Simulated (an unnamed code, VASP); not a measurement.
**One calculation of SiO2, two programs**

```xyz
6
Lattice="4.1302 0.0000 0.0000 0.0000 4.1302 0.0000 0.0000 0.0000 2.9807" Properties=species:S:1:pos:R:3 pbc="T T T"
Si    2.0651    2.0651    1.4904
Si    0.0000    0.0000    0.0000
O     2.8681    2.8681    0.0000
O     0.8030    3.3272    1.4904
O     1.2621    1.2621    0.0000
O     3.3272    0.8030    1.4904
```

Alike in both runs: task single point; functional LDA; k mesh 6 × 6 × 8; occupations gaussian, width 0.05 eV; no spin polarisation.

|  | VASP | unnamed code |
| --- | --- | --- |
| version | VASP 6.6.1 | unnamed code |
| potentials or method | VASP PAW LDA potentials, release 64 (Si, O), cutoff 520 eV | scalar-relativistic, plane waves, PAW |
| valence electrons in the cell | 32 | 32 |

```csv
,VASP,unnamed code,unnamed code less VASP
gap on the k mesh at the Fermi level (eV),3.65,3.65,+0.001
least direct gap on the mesh (eV),3.65,3.65,+0.001
rms of the force components (eV/Å),0.195,0.201,+0.0062
```

LDA's correlation is that of Perdew and Zunger in VASP and of Perdew and Wang (1992) in the unnamed code. Atom by atom the forces differ by 0.006 eV/Å (rms over components).

Time and hardware:

|  | VASP | unnamed code |
| --- | --- | --- |
| wall time | not given | 4.3 s |
| run on | 1 core | 2 threads |
| processor | Intel Xeon 6975P-C | Arm Neoverse N1 |
| launch command | `mpirun -np 1 vasp_std > vasp.out` | `dft run input.yaml --threads 2 --pin off --max-ram 4096MiB --backend cpu --events-out ev --progress --plain --runs-dir out` |

Each time is that of a single run on a host shared with other jobs, which can slow it. A run may also have computed things that aren't shown. The unnamed code was a development build. These times show the scale of the cost.
